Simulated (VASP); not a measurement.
PtS2: single point with PBEsol

Crystal: PtS2.

```
Pt S
1.0
     3.43690    0.00000    0.00000
    -1.71845    2.97645    0.00000
     0.00000    0.00000    5.11438
Pt S
1 2
Direct
  0.00000 0.00000 0.00000
  0.33333 0.66667 0.25000
  0.66667 0.33333 0.75000
```

This cell differs from its parent crystal: strain -0.030 along x and y, +0.015 along z.

```json
{"Program": "VASP 6.6.1", "Task": "single point", "Functional": "PBEsol", "Potentials or basis": "VASP PAW PBE potentials, release 64 (Pt, S)", "Cutoff": "520 eV", "k mesh": "12 × 12 × 8", "Occupations": "gaussian, width 0.05 eV", "Spin": "no spin polarisation"}
```

- Pressure: 5.7 GPa
- Largest force: 0.111 eV/Å
- Band gap on the k mesh: 0.65 eV (least direct gap 0.87 eV)

Forces on the atoms (eV/Å):
```
Pt   0.000  0.000  0.000
S    0.000  0.000 -0.111
S    0.000  0.000  0.111
```

Stress tensor (GPa, compression positive):
```
8.49 0.00 0.00
0.00 8.49 0.00
0.00 0.00 0.12
```

Levels at points of the mesh, in eV from the valence-band top:
```
           k point  band 9  band 10  band 11  band 12  band 13  band 14
(0.00, 0.00, 0.00)   -0.95    -0.95    -0.05     2.06     2.06     4.62
(0.50, 0.00, 0.00)   -3.07    -3.05    -2.47     1.48     2.65     5.60
(0.00, 0.00, 0.50)   -1.24    -1.24    -1.20     2.71     2.71     5.48
(0.50, 0.00, 0.50)   -2.65    -2.60    -1.63     1.62     2.53     4.91
```

It took 2.3 min on 1 thread of Intel(R) Xeon(R) Platinum 8175M CPU @ 2.50GHz (Skylake/Cascade Lake), with other jobs on the host, peak memory 0.26 GiB.

Caveat: the cell differs from its parent crystal (strain -0.030 along x and y, +0.015 along z); the stress differs along the axes, from 0 to 8 GPa; the PAW data sets were made with another functional, which shifts forces and pressure a little; spin-orbit coupling is left out, which moves the levels of the heavy elements. A k mesh can miss the band edges.
